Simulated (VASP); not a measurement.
# TaC (Fm-3m) in VASP: settings compared

The runs below take TaC through single point, with LDA, revPBE.

Program: VASP 6.6.1. These are calculated values, not measurements. Logs are shortened: lines on timing, memory, paths and dates and some standing lists are left out, and cuts for length are marked.

## 1. The cell of the first run

The structure is cubic, space group Fm-3m (No. 225). The conventional cell has a = 4.386 Å, b = 4.386 Å, c = 4.386 Å, α = 90.00°, β = 90.00°, γ = 90.00°. Ta (site symmetry m-3m) has 6 C at 2.19 Å within 2.9 Å. Within 2.9 Å of C (site symmetry m-3m) lie 6 Ta at 2.19 Å.

## 2. Single point, LDA

INCAR

```
PREC = Accurate
ENCUT = 700
EDIFF = 1E-6
ISMEAR = -1
SIGMA = 0.05
LREAL = F
LASPH = T
NELM = 120
ALGO = Normal
ISIF = 2
LWAVE = F
LCHARG = F
GGA = CA
NBANDS = 16
GGA_COMPAT = F
```

KPOINTS

```
regular mesh
0
Gamma
  10 10 10
```

POSCAR

```
TaC
1.0
    0.0000000000      2.1929557765      2.1929557765
    2.1929557765      0.0000000000      2.1929557765
    2.1929557765      2.1929557765      0.0000000000
Ta C
1 1
Direct
    0.0000000000      0.0000000000      0.0000000000
    0.5000000000      0.5000000000      0.5000000000
```

Potentials or basis: VASP PAW LDA potentials, release 64 (Ta_sv_GW, C).

Run with:

```bash
> cat potpaw_LDA.64/Ta_sv_GW/POTCAR potpaw_LDA.64/C/POTCAR > POTCAR
> mpirun -np 1 vasp_std > vasp.out
```

OUTCAR:

```text
PREC = Accurate
   ENCUT = 700
   EDIFF = 1E-6
   ISMEAR = -1
   LREAL = F
   LASPH = T
   NELM = 120
   ISIF = 2
   GGA = CA

 ion  position               nearest neighbor table
   1  0.000  0.000  0.000-   2 2.19   2 2.19   2 2.19   2 2.19   2 2.19   2 2.19
   2  0.500  0.500  0.500-   1 2.19   1 2.19   1 2.19   1 2.19   1 2.19   1 2.19

  LATTYP: Found a face centered cubic cell.
 ALAT       =     4.3859115530

  Lattice vectors:

 A1 = (   0.0000000000,   2.1929557765,   2.1929557765)
 A2 = (   2.1929557765,   0.0000000000,   2.1929557765)
 A3 = (   2.1929557765,   2.1929557765,   0.0000000000)

Analysis of symmetry for initial positions (statically):
=====================================================================
 Subroutine PRICEL returns:
 Original cell was already a primitive cell.

 Routine SETGRP: Setting up the symmetry group for a
 face centered cubic supercell.

 Subroutine GETGRP returns: Found 48 space group operations
 (whereof 48 operations were pure point group operations)
 out of a pool of 48 trial point group operations.

The static configuration has the point symmetry O_h .

Analysis of symmetry for dynamics (positions and initial velocities):
=====================================================================
 Subroutine PRICEL returns:
 Original cell was already a primitive cell.

 Routine SETGRP: Setting up the symmetry group for a
 face centered cubic supercell.

 Subroutine GETGRP returns: Found 48 space group operations
 (whereof 48 operations were pure point group operations)
 out of a pool of 48 trial point group operations.

The dynamic configuration has the point symmetry O_h .

 Subroutine INISYM returns: Found 48 space group operations
 (whereof 48 operations are pure point group operations),
 and found     1 'primitive' translations

----------------------------------------------------------------------------------------

                                     Primitive cell

  volume of cell :      21.0921

  direct lattice vectors                    reciprocal lattice vectors
     0.000000000  2.192955776  2.192955776    -0.228002774  0.228002774  0.228002774
     2.192955776  0.000000000  2.192955776     0.228002774 -0.228002774  0.228002774
     2.192955776  2.192955776  0.000000000     0.228002774  0.228002774 -0.228002774

  length of vectors
     3.101307801  3.101307801  3.101307801     0.394912389  0.394912389  0.394912389

  position of ions in fractional coordinates (direct lattice)
     0.000000000  0.000000000  0.000000000
     0.500000000  0.500000000  0.500000000

  ion indices of the primitive-cell ions
   primitive index   ion index
                 1           1
                 2           2

----------------------------------------------------------------------------------------

 KPOINTS: regular mesh

Automatic generation of k-mesh.
 Grid dimensions read from file:
 generate k-points for:   10   10   10

 Generating k-lattice:

  Cartesian coordinates                     Fractional coordinates (reciprocal lattice)
    -0.022800277  0.022800277  0.022800277     0.100000000  0.000000000  0.000000000
     0.022800277 -0.022800277  0.022800277     0.000000000  0.100000000  0.000000000
     0.022800277  0.022800277 -0.022800277     0.000000000  0.000000000  0.100000000

  Length of vectors
     0.039491239  0.039491239  0.039491239

  Shift w.r.t. Gamma in fractional coordinates (k-lattice)
     0.000000000  0.000000000  0.000000000

 Subroutine IBZKPT returns following result:
 ===========================================

 Found     47 irreducible k-points:

 Following reciprocal coordinates:
            Coordinates               Weight
  0.000000  0.000000  0.000000      1.000000
  0.100000  0.000000  0.000000      8.000000
  0.200000  0.000000  0.000000      8.000000
  0.300000  0.000000  0.000000      8.000000
  0.400000  0.000000  0.000000      8.000000
  0.500000  0.000000  0.000000      4.000000
[... 16 lines left out ...]
  0.300000  0.300000  0.000000      6.000000
  0.400000  0.300000  0.000000     24.000000
 [... further k-points ...]
   k-points           NKPTS =     47   k-points in BZ     NKDIM =     47   number of bands    NBANDS=     16
   number of dos      NEDOS =    301   number of ions     NIONS =      2
   total plane-waves  NPLWV =  21952
   dimension x,y,z NGX =    28 NGY =   28 NGZ =   28
   dimension x,y,z NGXF=    56 NGYF=   56 NGZF=   56
   ions per type =               1   1
   NGX,Y,Z   is equivalent  to a cutoff of  15.01, 15.01, 15.01 a.u.
   NGXF,Y,Z  is equivalent  to a cutoff of  30.02, 30.02, 30.02 a.u.
 SYSTEM =  unknown system
   PREC   = accura    normal or accurate (medium, high low for compatibility)
   ISTART =      0    job   : 0-new  1-cont  2-samecut
   ICHARG =      2    charge: 1-file 2-atom 10-const
   ISPIN  =      1    spin polarized calculation?
   LNONCOLLINEAR =      F non collinear calculations
   LSORBIT =      F    spin-orbit coupling
   LASPH  =      T    aspherical Exc in radial PAW
   ENCUT  =  700.0 eV  51.45 Ry    7.17 a.u.   6.69  6.69  6.69*2*pi/ulx,y,z
   NELM   =    120;   NELMIN=  2; NELMDL= -5     # of ELM steps
   EDIFF  = 0.1E-05   stopping-criterion for ELM
   LREAL  =      F    real-space projection
   EDIFFG = 0.1E-04   stopping-criterion for IOM
   NSW    =      0    number of steps for IOM
   IBRION =     -1    ionic relax: 0-MD 1-quasi-New 2-CG
   NFREE  =      0    steps in history (QN), initial steepest desc. (CG)
   ISIF   =      2    stress and relaxation
   ISYM   =      2    0-nonsym 1-usesym 2-fastsym
   POTIM  = 0.5000    time-step for ionic-motion
   TEBEG  =    0.0;   TEEND  =   0.0 temperature during run
   PSTRESS=    0.0 pullay stress
   NELECT =      17.0000    total number of electrons
   NUPDOWN=      -1.0000    fix difference up-down
   EMIN   =  10.00;   EMAX   =-10.00  energy-range for DOS
   EFERMI =   0.00;   METHOD = LEGACY
   ISMEAR =    -1;   SIGMA  =   0.05  broadening in eV -4-tet -1-fermi 0-gaus
   EFERMI_NEDOS =   21; number of points for ismear=-14 and -15
   IALGO  =     38    algorithm
   IMIX   =      4    mixing-type and parameters
     AMIX     =   0.40;   BMIX     =  1.00
     AMIX_MAG =   1.60;   BMIX_MAG =  1.00
  volume/ion in A,a.u.               =      10.55        71.17
  Fermi-wavevector in a.u.,A,eV,Ry     =   1.523531  2.879056 31.581114  2.321146
  Thomas-Fermi vector in A             =   2.631961
   LORBIT       =      0    0 simple, 1 ext, 2 COOP (PROOUT), +10 PAW based schemes
   GGA     = CA    functional components
   LHFCALC =     F    Hartree Fock is set to
   AEXX    =    0.0000 exact exchange contribution
   IVDW    =     0    specifies the selected vdW correction
   LEPSILON=     F    determine dielectric tensor
   LRPA    =     F    only Hartree local field effects (RPA)
 non-spin polarized calculation
  energy-cutoff  :      700.00
  volume of cell :       21.09
 maximum number of plane-waves:       907
   NGX = 13   NGY = 13   NGZ = 13

 number of electron      17.0000000 magnetization

 Free energy of the ion-electron system (eV)
  ---------------------------------------------------
  ext. energy  EPLUGINS =         0.00000000
  ---------------------------------------------------
  free energy    TOTEN  =       -26.80284871 eV

  energy without entropy =      -26.80076270  energy(sigma->0) =      -26.80180571

 E-fermi :  12.8139     XC(G=0): -14.0237

 val. band max:       12.7706665035   @ k =   0.2000   0.0000   0.0000
 cond. band min:      13.0193454694   @ k =  -0.4000   0.3000   0.0000
 fundamental gap:      0.2486789659
 Fermi energy:        12.8138618761

 k-point     1 :       0.0000    0.0000    0.0000
  band No.  band energies     occupation
      1     -55.3754      2.00000
      2     -21.8096      2.00000
      3     -21.8096      2.00000
      4     -21.8096      2.00000
      5      -2.0301      2.00000
      6      11.4473      2.00000
[... 8 lines left out ...]
     15      22.8496      0.00000
     16      37.9248      0.00000

 k-point     2 :       0.1000    0.0000    0.0000
  band No.  band energies     occupation
      1     -55.3697      2.00000
      2     -21.8981      2.00000
      3     -21.8182      2.00000
      4     -21.8182      2.00000
      5      -1.7282      2.00000
      6      10.2610      2.00000
[... 8 lines left out ...]
     15      23.5846      0.00000
     16      34.9997      0.00000

 k-point     3 :       0.2000    0.0000    0.0000
  band No.  band energies     occupation
      1     -55.3547      2.00000
      2     -22.1237      2.00000
      3     -21.8408      2.00000
      4     -21.8408      2.00000
      5      -0.8857      2.00000
      6       8.4727      2.00000
[... 8 lines left out ...]
     15      25.3344      0.00000
     16      31.8167      0.00000

 k-point     4 :       0.3000    0.0000    0.0000
  band No.  band energies     occupation
      1     -55.3360      2.00000
      2     -22.3911      2.00000
      3     -21.8685      2.00000
      4     -21.8685      2.00000
      5       0.3360      2.00000
      6       6.6906      2.00000
[... 8 lines left out ...]
     15      26.5590      0.00000
     16      29.5999      0.00000

 k-point     5 :       0.4000    0.0000    0.0000
  band No.  band energies     occupation
      1     -55.3209      2.00000
      2     -22.5991      2.00000
      3     -21.8906      2.00000
      4     -21.8906      2.00000
      5       1.7371      2.00000
      6       5.0454      2.00000
[... 8 lines left out ...]
     15      26.8541      0.00000
     16      26.8541      0.00000

 k-point     6 :       0.5000    0.0000    0.0000
  band No.  band energies     occupation
      1     -55.3151      2.00000
      2     -22.6767      2.00000
      3     -21.8991      2.00000
      4     -21.8991      2.00000
      5       2.8207      2.00000
      6       3.9004      2.00000
[... 8 lines left out ...]
     15      25.5571      0.00000
     16      25.5571      0.00000

 k-point     7 :       0.1000    0.1000    0.0000
  band No.  band energies     occupation
      1     -55.3678      2.00000
      2     -21.8921      2.00000
      3     -21.8388      2.00000
      4     -21.8388      2.00000
      5      -1.6360      2.00000
      6       9.7811      2.00000
[... 8 lines left out ...]
     15      23.8205      0.00000
     16      34.9028      0.00000

 k-point     8 :       0.2000    0.1000    0.0000
  band No.  band energies     occupation
      1     -55.3559      2.00000
      2     -22.0596      2.00000
      3     -21.8709      2.00000
      4     -21.8543      2.00000
      5      -1.0019      2.00000
      6       8.3112      2.00000
[... 8 lines left out ...]
     15      25.2580      0.00000
     16      31.7924      0.00000

 k-point     9 :       0.3000    0.1000    0.0000
  band No.  band energies     occupation
      1     -55.3383      2.00000
      2     -22.3052      2.00000
      3     -21.9022      2.00000
      4     -21.8817      2.00000
      5       0.0379      2.00000
      6       6.8934      2.00000
[... 8 lines left out ...]
     15      26.5949      0.00000
     16      29.5995      0.00000
[... 172 lines left out ...]
 k-point    19 :       0.5000    0.2000    0.0000
  band No.  band energies     occupation
      1     -55.3081      2.00000
      2     -22.5524      2.00000
      3     -22.0745      2.00000
      4     -21.9735      2.00000
      5       1.5851      2.00000
      6       5.4251      2.00000
[... 8 lines left out ...]
     15      25.2427      0.00000
     16      27.6979      0.00000

 k-point    20 :      -0.4000    0.2000    0.0000
  band No.  band energies     occupation
      1     -55.3069      2.00000
      2     -22.5572      2.00000
      3     -22.1206      2.00000
      4     -21.9440      2.00000
      5       1.9652      2.00000
      6       5.0137      2.00000
[... 8 lines left out ...]
     15      26.2558      0.00000
     16      27.1098      0.00000

 k-point    21 :      -0.3000    0.2000    0.0000
  band No.  band energies     occupation
      1     -55.3151      2.00000
      2     -22.4697      2.00000
      3     -22.1170      2.00000
      4     -21.9004      2.00000
      5       1.5345      2.00000
      6       5.3918      2.00000
[... 8 lines left out ...]
     15      26.6507      0.00000
     16      27.1034      0.00000

 k-point    22 :      -0.2000    0.2000    0.0000
  band No.  band energies     occupation
      1     -55.3295      2.00000
      2     -22.3428      2.00000
      3     -22.0418      2.00000
      4     -21.8592      2.00000
      5       0.5951      2.00000
      6       6.4073      2.00000
[... 8 lines left out ...]
     15      26.9619      0.00000
     16      27.3767      0.00000

 k-point    23 :       0.3000    0.3000    0.0000
  band No.  band energies     occupation
      1     -55.3228      2.00000
      2     -22.3355      2.00000
      3     -22.0081      2.00000
      4     -22.0081      2.00000
      5       0.1452      2.00000
      6       6.6155      2.00000
[... 8 lines left out ...]
     15      26.7175      0.00000
     16      29.4374      0.00000

 k-point    24 :       0.4000    0.3000    0.0000
  band No.  band energies     occupation
      1     -55.3108      2.00000
      2     -22.4448      2.00000
      3     -22.0667      2.00000
      4     -22.0398      2.00000
      5       0.4150      2.00000
      6       6.8025      2.00000
[... 8 lines left out ...]
     15      25.3703      0.00000
     16      29.4387      0.00000

 [... further k-points ...]

------------------------ aborting loop because EDIFF is reached ----------------------------------------

  FORCE on cell =-STRESS in cart. coord.  units (eV):
  Direction    XX          YY          ZZ          XY          YZ          ZX
  --------------------------------------------------------------------------------------
  -------------------------------------------------------------------------------------
  Total        1.0706022      1.0706022      1.0706022      0.0000000      0.0000000     -0.0000000
  in kB       81.3240648     81.3240648     81.3240648      0.0000000      0.0000000     -0.0000000
  external PRESSURE =      81.3240648 kB  Pullay stress =       0.0000000 kB

 VOLUME and BASIS-vectors are now :
 -----------------------------------------------------------------------------
  energy-cutoff  :      700.00
  volume of cell :       21.09
      direct lattice vectors                 reciprocal lattice vectors
     0.000000000  2.192955776  2.192955776    -0.228002774  0.228002774  0.228002774
     2.192955776  0.000000000  2.192955776     0.228002774 -0.228002774  0.228002774
     2.192955776  2.192955776  0.000000000     0.228002774  0.228002774 -0.228002774

 POSITION                                       TOTAL-FORCE (eV/Angst)
 -----------------------------------------------------------------------------------
      0.00000      0.00000      0.00000         0.000000      0.000000      0.000000
      2.19296      2.19296      2.19296         0.000000      0.000000      0.000000
 -----------------------------------------------------------------------------------
    total drift:                               -0.000000      0.000000      0.000000

  FREE ENERGIE OF THE ION-ELECTRON SYSTEM (eV)
  ---------------------------------------------------
  free  energy   TOTEN  =       -26.8028487121 eV

  energy  without entropy=      -26.8007626992  energy(sigma->0) =      -26.80180571
```

It took 17 s on 1 thread of AMD EPYC 7R13 (Zen 3), shared host; peak memory 0.14 GiB.

What came out:

```yaml
Free_energy: -26.8028 eV
Pressure: 8.1 GPa
Band_gap_on_the_k_mesh: zero (an odd number of electrons rules out a gap without spin polarisation)
```

Levels at points of the mesh, in eV from the Fermi level:
| k point | band 6 | band 7 | band 8 | band 9 | band 10 | band 11 | band 12 | band 13 |
| --- | --- | --- | --- | --- | --- | --- | --- | --- |
| (0.00, 0.00, 0.00) | -1.37 | -1.37 | -1.37 | -0.38 | -0.38 | -0.38 | 0.77 | 0.77 |
| (0.50, 0.00, 0.00) | -8.91 | -5.64 | -5.64 | 2.96 | 2.96 | 4.02 | 5.71 | 10.60 |
| (0.50, 0.50, 0.00) | -4.74 | -4.41 | -1.61 | -1.61 | 2.87 | 4.44 | 4.44 | 7.53 |

Caveat: the cell stands under pressure; spin-orbit coupling is left out, which moves the levels of the heavy elements; an odd number of electrons without spin polarisation forces a metal; a magnetic or distorted state may lie lower.

## 3. Single point, revPBE

This run uses another cell than the first one, of 11.64 Å³/atom.

INCAR

```
ALGO     = Normal         # electronic algorithm
EDIFF    = 1E-6           # SCF threshold, eV
ENCUT    = 700            # plane-wave cutoff, eV
GGA      = RE             # functional
GGA_COMPAT= F            
ISIF     = 2              # what is computed and relaxed
ISMEAR   = -1             # smearing method
LASPH    = T              # aspherical terms in the spheres
LCHARG   = F              # write CHGCAR
LREAL    = F              # projectors in reciprocal space
LWAVE    = F              # write WAVECAR
NBANDS   = 16             # bands
NELM     = 120            # most SCF steps
PREC     = Accurate       # precision mode
SIGMA    = 0.05           # smearing width, eV
```

KPOINTS

```
k-points
0
Gamma
  10 10 10
```

POSCAR

```
TaC
1.0
    0.0000000000      2.2665993042      2.2665993042
    2.2665993042      0.0000000000      2.2665993042
    2.2665993042      2.2665993042      0.0000000000
Ta C
1 1
Direct
    0.0000000000      0.0000000000      0.0000000000
    0.5000000000      0.5000000000      0.5000000000
```

Potentials or basis: VASP PAW PBE potentials, release 64 (Ta_sv_GW, C).

Run with:

```bash
> cat potpaw_PBE.64/Ta_sv_GW/POTCAR potpaw_PBE.64/C/POTCAR > POTCAR
> mpirun -np 1 vasp_std > vasp.out
```

Wall time 51 s (1 thread of Intel Xeon Platinum 8375C at 2.90GHz (Ice Lake), shared host); peak memory 0.18 GiB.

It converged, with:

```
Free energy            : -23.8921 eV
Pressure               : -8.8 GPa
Band gap on the k mesh : zero (an odd number of electrons rules out a gap without spin polarisation)
```

Levels at points of the mesh, in eV from the Fermi level:
```csv
k point,band 6,band 7,band 8,band 9,band 10,band 11,band 12,band 13
"(0.00, 0.00, 0.00)",-1.20,-1.20,-1.20,-0.43,-0.43,-0.43,0.64,0.64
"(0.50, 0.00, 0.00)",-8.36,-5.17,-5.17,2.56,2.56,3.47,5.18,9.38
"(0.50, 0.50, 0.00)",-4.56,-4.21,-1.73,-1.73,2.45,3.83,3.83,6.35
```

Caveat: the cell stands under tension; the PAW data sets were made with another functional, which shifts forces and pressure a little; spin-orbit coupling is left out, which moves the levels of the heavy elements; an odd number of electrons without spin polarisation forces a metal; a magnetic or distorted state may lie lower.

## 4. Single point, LDA

INCAR

```
SYSTEM = TaC
  PREC = Accurate
  ENCUT = 700
  EDIFF = 1E-6
  ISMEAR = -1
  SIGMA = 0.05
  LREAL = .False.
  LASPH = .True.
  NELM = 120
  ALGO = Normal
  ISIF = 2
  LWAVE = .False.
  LCHARG = .True.
  GGA = CA
  LELF = .True.
  LVHAR = .True.
  NBANDS = 16
  GGA_COMPAT = .False.
```

KPOINTS

```
regular mesh
0
Gamma
  10 10 10
  0 0 0
```

POSCAR

```
TaC
1.0
    0.0000000000      2.1929557765      2.1929557765
    2.1929557765      0.0000000000      2.1929557765
    2.1929557765      2.1929557765      0.0000000000
Ta C
1 1
Direct
    0.0000000000      0.0000000000      0.0000000000
    0.5000000000      0.5000000000      0.5000000000
```

Potentials or basis: VASP PAW LDA potentials, release 64 (Ta_sv_GW, C).

Run with:

```bash
> cat potpaw_LDA.64/Ta_sv_GW/POTCAR potpaw_LDA.64/C/POTCAR > POTCAR
> mpirun -np 1 vasp_std > vasp.out
```

Run time: 23 s. Hardware: 1 thread of Intel Xeon Platinum 8259CL at 2.50GHz (Skylake/Cascade Lake), shared host; peak memory 0.16 GiB.

Results (log left out):

| Property | Result |
| --- | --- |
| Free energy | -26.8028 eV |
| Pressure | 8.1 GPa |
| Band gap on the k mesh | zero (an odd number of electrons rules out a gap without spin polarisation) |

Levels at points of the mesh, in eV from the Fermi level:
```tsv
k point	band 6	band 7	band 8	band 9	band 10	band 11	band 12	band 13
(0.00, 0.00, 0.00)	-1.37	-1.37	-1.37	-0.38	-0.38	-0.38	0.77	0.77
(0.50, 0.00, 0.00)	-8.91	-5.64	-5.64	2.96	2.96	4.02	5.71	10.60
(0.50, 0.50, 0.00)	-4.74	-4.41	-1.61	-1.61	2.87	4.44	4.44	7.53
```

Caveat: the cell stands under pressure; spin-orbit coupling is left out, which moves the levels of the heavy elements; an odd number of electrons without spin polarisation forces a metal; a magnetic or distorted state may lie lower.

[end of part 1 of 2]

The gap in the log of VASP goes by the Fermi energy; the results here count the filled bands.